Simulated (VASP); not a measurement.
Input of a VASP 6.6.1 run:

INCAR

```
SYSTEM = Ge
ALGO = Normal
EDIFF = 1E-6
ENCUT = 500
GGA = PE
GGA_COMPAT = .False.
ISIF = 2
ISMEAR = 0
LASPH = .True.
LCHARG = .False.
LREAL = .False.
LWAVE = .False.
NBANDS = 21
NELM = 120
PREC = Accurate
SIGMA = 0.1
```

Contents of KPOINTS:

```
k-points
0
Gamma
  4 4 4
  0 0 0
```

Contents of POSCAR:

```
Ge
1.0
    0.0000000000      2.8289100000      2.8289100000
    2.8289100000      0.0000000000      2.8289100000
    2.8289100000      2.8289100000      0.0000000000
Ge
2
Direct
    0.0000000000      0.0000000000      0.0000000000
    0.2500000000      0.2500000000      0.2500000000
```

Potentials or basis: VASP PAW PBE potentials, release 64 (Ge_d).

Launch:

```bash
$ cat potpaw_PBE.64/Ge_d/POTCAR > POTCAR
$ mpirun -np 1 vasp_std > vasp.out
```

Task: Predict the pressure.

Result: 4.1 GPa.

Task: Estimate the band gap on the k mesh.

Result: 0.04 eV.

Caveat: the k points lie up to 0.48 Å⁻¹ apart; the smearing spreads over this small gap. A k mesh can miss the band edges.

Cost: the PBE single point behind this (2 atoms in its input) took 8.6 s of wall time on one MPI rank of Intel Xeon 8481C. The host was shared with other jobs.
